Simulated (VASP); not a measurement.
# TaBe in VASP: a series of runs

TaBe is run at these levels: PBE; tasks: single point.

All numbers are computed with VASP 6.6.1; they aren't measurements. Logs are shortened: lines on timing, memory, paths and dates and some standing lists are left out, and cuts for length are marked.

## (1) The cell of the first run

The typed cell holds 8 atoms: a = 2.759 Å, b = 6.960 Å, c = 5.600 Å, α = 90.00°, β = 90.20°, γ = 90.00°.

## (2) Single point, PBE

The input, INCAR:

```
SYSTEM = TaBe
  ALGO = Fast
  EDIFF = 1E-6
  ENCUT = 520
  GGA = PE
  ISIF = 2
  ISMEAR = 0
  LASPH = .True.
  LCHARG = .False.
  LREAL = .False.
  LWAVE = .False.
  NBANDS = 36
  NELM = 60
  PREC = Accurate
  SIGMA = 0.1
```

The input, KPOINTS:

```
k-points
0
Gamma
  8 4 4
  0 0 0
```

The input, POSCAR:

```
TaBe
1.0
   -0.0010771510     -0.0051372493      2.7590824260
    6.9595434047      0.0017260896      0.0024093350
   -0.0017888907      5.5995892334     -0.0090948026
Ta Be
4 4
Direct
    0.9999061435      0.4820418082      0.0000118588
    1.0001045491      0.5179543591      0.5000044079
    0.0001379751      0.0179533498     -0.0000102906
    0.9998512470     -0.0179518296      0.4999944182
    0.4998491525      0.2500072931      0.2902256109
    0.5001052182      0.2500044889      0.7097513227
    0.5001491256      0.7499868436      0.2097711215
    0.4998965890      0.7500036870      0.7902515507
```

Potentials or basis: VASP PAW PBE potentials, release 64 (Ta_pv, Be).

The run is started by

```console
$ cat potpaw_PBE.64/Ta_pv/POTCAR potpaw_PBE.64/Be/POTCAR > POTCAR
$ mpirun -np 1 vasp_std > vasp.out
```

OUTCAR:

```text
SYSTEM = TaBe
   EDIFF = 1E-6
   ENCUT = 520
   GGA = PE
   ISIF = 2
   ISMEAR = 0
   LASPH = .True.
   LREAL = .False.
   NELM = 60
   PREC = Accurate

 ion  position               nearest neighbor table
   1  1.000  0.482  0.000-   8 2.60   7 2.60   7 2.60   8 2.60   6 2.67   5 2.67   5 2.68   6 2.68
                             2 2.81   2 2.81   3 3.23
   2  0.000  0.518  0.500-   6 2.60   5 2.60   5 2.60   6 2.60   8 2.67   7 2.67   7 2.68   8 2.68
                             1 2.81   1 2.81   4 3.23
   3  0.000  0.018  1.000-   8 2.60   7 2.60   8 2.60   7 2.60   5 2.67   6 2.67   6 2.68   5 2.68
                             4 2.81   4 2.81   1 3.23
   4  1.000  0.982  0.500-   5 2.60   6 2.60   6 2.60   5 2.60   7 2.67   8 2.67   8 2.68   7 2.68
                             3 2.81   3 2.81   2 3.23
   5  0.500  0.250  0.290-   6 2.35   4 2.60   2 2.60   2 2.60   4 2.60   3 2.67   1 2.67   1 2.68
                             3 2.68
   6  0.500  0.250  0.710-   5 2.35   2 2.60   4 2.60   4 2.60   2 2.60   1 2.67   3 2.67   3 2.68
                             1 2.68
   7  0.500  0.750  0.210-   8 2.35   1 2.60   3 2.60   1 2.60   3 2.60   4 2.67   2 2.67   2 2.68
                             4 2.68
   8  0.500  0.750  0.790-   7 2.35   1 2.60   3 2.60   3 2.60   1 2.60   2 2.67   4 2.67   4 2.68
                             2 2.68

  LATTYP: Found a triclinic cell.
 ALAT       =     2.7590874189
 B/A-ratio  =     2.7134419509
 C/A-ratio  =     2.0295105065
 COS(alpha) =     0.0012177710
 COS(beta)  =     0.0034859964
 COS(gamma) =     0.3685771427

  Lattice vectors:

 A1 = (  -0.0010771510,  -0.0051372493,   2.7590824260)
 A2 = (  -6.9606205557,  -0.0068633389,   2.7566730910)
 A3 = (   0.0017888907,  -5.5995892334,   0.0090948026)

Analysis of symmetry for initial positions (statically):
=====================================================================
 Subroutine PRICEL returns:
 Original cell was already a primitive cell.

 Routine SETGRP: Setting up the symmetry group for a
 triclinic supercell.

 Subroutine GETGRP returns: Found  1 space group operations
 (whereof  1 operations were pure point group operations)
 out of a pool of  2 trial point group operations.

The static configuration has the point symmetry C_1 .

Analysis of symmetry for dynamics (positions and initial velocities):
=====================================================================
 Subroutine PRICEL returns:
 Original cell was already a primitive cell.

 Routine SETGRP: Setting up the symmetry group for a
 triclinic supercell.

 Subroutine GETGRP returns: Found  1 space group operations
 (whereof  1 operations were pure point group operations)
 out of a pool of  2 trial point group operations.

The dynamic configuration has the point symmetry C_1 .

 Subroutine INISYM returns: Found  1 space group operations
 (whereof  1 operations are pure point group operations),
 and found     1 'primitive' translations

----------------------------------------------------------------------------------------

                                     Primitive cell

  volume of cell :     107.5228

  direct lattice vectors                    reciprocal lattice vectors
    -0.001077151 -0.005137249  2.759082426    -0.000125620  0.000588632  0.362440382
     6.959543405  0.001726090  0.002409335     0.143687556  0.000045995  0.000056182
    -0.001788891  5.599589233 -0.009094803    -0.000044407  0.178585054  0.000332498

  length of vectors
     2.759087419  6.959544036  5.599596905     0.362440882  0.143687575  0.178585369

  position of ions in fractional coordinates (direct lattice)
     0.999906143  0.482041808  0.000011859
     0.000104549  0.517954359  0.500004408
     0.000137975  0.017953350  0.999989709
     0.999851247  0.982048170  0.499994418
     0.499849152  0.250007293  0.290225611
     0.500105218  0.250004489  0.709751323
     0.500149126  0.749986844  0.209771121
     0.499896589  0.750003687  0.790251551

  ion indices of the primitive-cell ions
   primitive index   ion index
                 1           1
                 2           2
                 3           3
                 4           4
                 5           5
                 6           6
                 7           7
                 8           8

----------------------------------------------------------------------------------------

 KPOINTS: k-points

Automatic generation of k-mesh.
 Grid dimensions read from file:
 generate k-points for:    8    4    4

 Generating k-lattice:

  Cartesian coordinates                     Fractional coordinates (reciprocal lattice)
    -0.000015702  0.000073579  0.045305048     0.125000000  0.000000000 -0.000000000
     0.035921889  0.000011499  0.000014045     0.000000000  0.250000000 -0.000000000
    -0.000011102  0.044646263  0.000083124    -0.000000000  0.000000000  0.250000000

  Length of vectors
     0.045305110  0.035921894  0.044646342

  Shift w.r.t. Gamma in fractional coordinates (k-lattice)
     0.000000000  0.000000000  0.000000000

 Subroutine IBZKPT returns following result:
 ===========================================

 Found     68 irreducible k-points:

 Following reciprocal coordinates:
            Coordinates               Weight
  0.000000  0.000000  0.000000      1.000000
  0.125000 -0.000000  0.000000      2.000000
  0.250000 -0.000000  0.000000      2.000000
  0.375000  0.000000  0.000000      2.000000
  0.500000 -0.000000  0.000000      1.000000
  0.000000  0.250000  0.000000      2.000000
[... 16 lines left out ...]
  0.500000 -0.000000  0.250000      2.000000
 -0.375000  0.000000  0.250000      2.000000
 [... further k-points ...]
   k-points           NKPTS =     68   k-points in BZ     NKDIM =     68   number of bands    NBANDS=     36
   number of dos      NEDOS =    301   number of ions     NIONS =      8
   total plane-waves  NPLWV =  54432
   dimension x,y,z NGX =    24 NGY =   54 NGZ =   42
   dimension x,y,z NGXF=    48 NGYF=  108 NGZF=   84
   ions per type =               4   4
   NGX,Y,Z   is equivalent  to a cutoff of  14.46, 12.90, 12.47 a.u.
   NGXF,Y,Z  is equivalent  to a cutoff of  28.92, 25.80, 24.94 a.u.
 SYSTEM =  TaBe
   PREC   = accura    normal or accurate (medium, high low for compatibility)
   ISTART =      0    job   : 0-new  1-cont  2-samecut
   ICHARG =      2    charge: 1-file 2-atom 10-const
   ISPIN  =      1    spin polarized calculation?
   LNONCOLLINEAR =      F non collinear calculations
   LSORBIT =      F    spin-orbit coupling
   LASPH  =      T    aspherical Exc in radial PAW
   ENCUT  =  520.0 eV  38.22 Ry    6.18 a.u.   5.13 12.94 10.41*2*pi/ulx,y,z
   NELM   =     60;   NELMIN=  2; NELMDL= -5     # of ELM steps
   EDIFF  = 0.1E-05   stopping-criterion for ELM
   LREAL  =      F    real-space projection
   EDIFFG = 0.1E-04   stopping-criterion for IOM
   NSW    =      0    number of steps for IOM
   IBRION =     -1    ionic relax: 0-MD 1-quasi-New 2-CG
   NFREE  =      0    steps in history (QN), initial steepest desc. (CG)
   ISIF   =      2    stress and relaxation
   ISYM   =      2    0-nonsym 1-usesym 2-fastsym
   POTIM  = 0.5000    time-step for ionic-motion
   TEBEG  =    0.0;   TEEND  =   0.0 temperature during run
   PSTRESS=    0.0 pullay stress
   NELECT =      52.0000    total number of electrons
   NUPDOWN=      -1.0000    fix difference up-down
   EMIN   =  10.00;   EMAX   =-10.00  energy-range for DOS
   EFERMI =   0.00;   METHOD = LEGACY
   ISMEAR =     0;   SIGMA  =   0.10  broadening in eV -4-tet -1-fermi 0-gaus
   EFERMI_NEDOS =   21; number of points for ismear=-14 and -15
   IALGO  =     68    algorithm
   IMIX   =      4    mixing-type and parameters
     AMIX     =   0.40;   BMIX     =  1.00
     AMIX_MAG =   1.60;   BMIX_MAG =  1.00
  volume/ion in A,a.u.               =      13.44        90.70
  Fermi-wavevector in a.u.,A,eV,Ry     =   1.285018  2.428332 22.466904  1.651271
  Thomas-Fermi vector in A             =   2.417177
   LORBIT       =      0    0 simple, 1 ext, 2 COOP (PROOUT), +10 PAW based schemes
   GGA     = PE    functional components
   LHFCALC =     F    Hartree Fock is set to
   AEXX    =    0.0000 exact exchange contribution
   IVDW    =     0    specifies the selected vdW correction
   LEPSILON=     F    determine dielectric tensor
   LRPA    =     F    only Hartree local field effects (RPA)
 non-spin polarized calculation
 RMM-DIIS sequential band-by-band and
 Gauss-broadening in eV      SIGMA  =   0.10
  energy-cutoff  :      520.00
  volume of cell :      107.52
 maximum number of plane-waves:      2916
 NGX is ok and might be reduce to    24

 number of electron      52.0000002 magnetization

 Free energy of the ion-electron system (eV)
  ---------------------------------------------------
  ext. energy  EPLUGINS =         0.00000000
  ---------------------------------------------------
  free energy    TOTEN  =       -62.37137665 eV

  energy without entropy =      -62.35716305  energy(sigma->0) =      -62.36426985

 E-fermi :   5.6510     XC(G=0): -11.8164

 val. band max:        5.6458626415   @ k =  -0.2500   0.0000   0.2500
 cond. band min:       5.6774954715   @ k =   0.2500  -0.0000   0.2500
 fundamental gap:      0.0316328300
 Fermi energy:         5.6509688288

 k-point     1 :       0.0000    0.0000    0.0000
  band No.  band energies     occupation
      1     -28.8458      2.00000
      2     -28.8256      2.00000
      3     -28.5882      2.00000
      4     -28.4747      2.00000
      5     -28.4172      2.00000
      6     -28.3157      2.00000
[... 28 lines left out ...]
     35       9.7596      0.00000
     36      10.6433      0.00000

 k-point     2 :       0.1250   -0.0000    0.0000
  band No.  band energies     occupation
      1     -28.8235      2.00000
      2     -28.8033      2.00000
      3     -28.5673      2.00000
      4     -28.4549      2.00000
      5     -28.3984      2.00000
      6     -28.2984      2.00000
[... 850 lines left out ...]
 k-point    24 :      -0.3750    0.0000    0.2500
  band No.  band energies     occupation
      1     -28.7729      2.00000
      2     -28.7532      2.00000
      3     -28.6844      2.00000
      4     -28.6645      2.00000
      5     -28.5948      2.00000
      6     -28.5723      2.00000
[... 28 lines left out ...]
     35       9.9821      0.00000
     36      10.0483      0.00000

 [... further k-points ...]

------------------------ aborting loop because EDIFF is reached ----------------------------------------

  FORCE on cell =-STRESS in cart. coord.  units (eV):
  Direction    XX          YY          ZZ          XY          YZ          ZX
  --------------------------------------------------------------------------------------
  -------------------------------------------------------------------------------------
  Total        0.1841779      0.1019857      0.0928239      0.0066428      0.0039867     -0.0037255
  in kB        2.7444027      1.5196701      1.3831520      0.0989826      0.0594056     -0.0555131
  external PRESSURE =       1.8824083 kB  Pullay stress =       0.0000000 kB

 VOLUME and BASIS-vectors are now :
 -----------------------------------------------------------------------------
  energy-cutoff  :      520.00
  volume of cell :      107.52
      direct lattice vectors                 reciprocal lattice vectors
    -0.001077151 -0.005137249  2.759082426    -0.000125620  0.000588632  0.362440382
     6.959543405  0.001726090  0.002409335     0.143687556  0.000045995  0.000056182
    -0.001788891  5.599589233 -0.009094803    -0.000044407  0.178585054  0.000332498

 POSITION                                       TOTAL-FORCE (eV/Angst)
 -----------------------------------------------------------------------------------
      3.35371     -0.00424      2.75998        -0.001242     -0.001211      0.000620
      3.60383      2.80071     -0.00301         0.001654      0.000493     -0.000801
      0.12316      5.59956     -0.00867         0.001563      0.000947     -0.001050
      6.83264      2.79632      2.75649        -0.001673     -0.000258      0.001236
      1.73888      1.62301      1.37709        -0.000680      0.000669      0.000270
      1.73811      3.97218      1.37398        -0.000133      0.000086      0.000302
      5.21865      1.17336      1.37985         0.001031     -0.000427     -0.000241
      5.21773      4.42381      1.37388        -0.000519     -0.000298     -0.000336
 -----------------------------------------------------------------------------------
    total drift:                               -0.000026     -0.000014     -0.000001

  FREE ENERGIE OF THE ION-ELECTRON SYSTEM (eV)
  ---------------------------------------------------
  free  energy   TOTEN  =       -62.3713766534 eV

  energy  without entropy=      -62.3571630534  energy(sigma->0) =      -62.36426985
```

It took 10 min on 1 thread of Oxide Virtual Turin-like, shared host; peak memory 0.33 GiB.

Results:

| Item | Value |
| --- | --- |
| Free energy | -62.3714 eV |
| Pressure | 0.2 GPa |
| Band gap on the k mesh | zero (bands 26 and 27 overlap by 0.95 eV) |

Forces in eV/Å, atoms in the order of the input:
```
Ta  -0.001 -0.001  0.001
Ta   0.002  0.000 -0.001
Ta   0.002  0.001 -0.001
Ta  -0.002  0.000  0.001
Be  -0.001  0.001  0.000
Be   0.000  0.000  0.000
Be   0.001  0.000  0.000
Be  -0.001  0.000  0.000
```

Stress tensor (GPa, compression positive):
```
 0.27  0.01 -0.01
 0.01  0.15  0.01
-0.01  0.01  0.14
```

Levels at points of the mesh, in eV from the Fermi level:
| k point | band 24 | band 25 | band 26 | band 27 | band 28 | band 29 |
| --- | --- | --- | --- | --- | --- | --- |
| (0.00, 0.00, 0.00) | -1.43 | -1.32 | -0.42 | 1.23 | 1.61 | 1.92 |
| (0.50, 0.00, 0.00) | -1.07 | -0.28 | 0.05 | 0.19 | 0.46 | 1.04 |
| (0.00, 0.50, 0.00) | -1.18 | -0.80 | -0.80 | 1.63 | 1.63 | 2.20 |
| (0.50, 0.50, 0.00) | -0.94 | -0.68 | -0.68 | 0.75 | 0.75 | 1.61 |
| (0.00, 0.00, 0.50) | -1.24 | -0.40 | -0.40 | -0.29 | -0.29 | 2.62 |
| (0.50, 0.00, 0.50) | -1.09 | 0.31 | 0.31 | 0.54 | 0.54 | 0.82 |
| (0.00, 0.50, 0.50) | -1.14 | -0.90 | -0.89 | -0.44 | -0.44 | 2.95 |
| (0.50, 0.50, 0.50) | -2.39 | 0.47 | 0.47 | 0.76 | 0.76 | 2.01 |

Caveat: spin-orbit coupling is left out, which moves the levels of the heavy elements.

## (3) Single point, PBE

The input, INCAR:

```
PREC = Accurate
ENCUT = 520
EDIFF = 1E-6
ISMEAR = 0
SIGMA = 0.1
LREAL = False
LASPH = True
NELM = 100
ALGO = Fast
ISIF = 2
LWAVE = False
LCHARG = False
GGA = PE
NBANDS = 21
```

The input, KPOINTS:

```
Automatic mesh
0
Gamma
  10 10 16
```

The input, POSCAR:

```
TaBe
1.0
    2.8141574512     -3.4555565348      0.0000000000
    2.8141574512      3.4555565348      0.0000000000
    0.0000000000      0.0000000000      2.7651882421
Ta Be
2 2
Direct
    0.2716871404      0.7283128596      0.0000000000
    0.7283128596      0.2716871404      0.0000000000
    0.7954844132      0.7954844132      0.5000000000
    0.2045155868      0.2045155868      0.5000000000
```

Potentials or basis: VASP PAW PBE potentials, release 64 (Ta_pv, Be).

The run is started by

```console
$ cat potpaw_PBE.64/Ta_pv/POTCAR potpaw_PBE.64/Be/POTCAR > POTCAR
$ mpirun -np 1 vasp_std > vasp.out
```

Wall time 11 min (1 thread of Oxide Virtual Turin-like, shared host); peak memory 0.36 GiB.

Results (log left out):

```
Free energy            : -31.1696 eV
Pressure               : 0.1 GPa
Largest force          : 0.005 eV/Å
Band gap on the k mesh : zero (bands 13 and 14 overlap by 0.85 eV)
```

Forces on the atoms (eV/Å):
```
Ta   0.000 -0.005  0.000
Ta   0.000  0.005  0.000
Be  -0.002  0.000  0.000
Be   0.002  0.000  0.000
```

Levels at points of the mesh, in eV from the Fermi level:
```csv
k point,band 9,band 10,band 11,band 12,band 13,band 14,band 15,band 16,band 17,band 18
"(0.00, 0.00, 0.00)",-2.76,-2.52,-2.38,-1.36,-0.46,1.14,2.57,3.47,3.99,4.15
"(0.50, 0.00, 0.00)",-3.24,-2.59,-1.39,-1.16,-0.93,-0.38,2.89,3.26,3.67,3.89
"(0.50, 0.50, 0.00)",-4.61,-2.94,-2.01,-1.63,-1.33,1.43,1.93,2.01,2.51,4.67
"(0.00, 0.00, 0.50)",-3.75,-3.32,-2.63,-1.97,-1.01,0.88,4.08,4.10,4.41,5.61
"(0.50, 0.00, 0.50)",-3.29,-3.01,-2.79,-2.31,0.38,0.64,2.11,2.21,2.84,3.13
"(0.50, 0.50, 0.50)",-2.11,-2.01,-1.18,-0.27,0.02,0.20,0.63,1.28,2.01,3.03
```

Caveat: spin-orbit coupling is left out, which moves the levels of the heavy elements.

The gap in the log of VASP goes by the Fermi energy; the results here count the filled bands.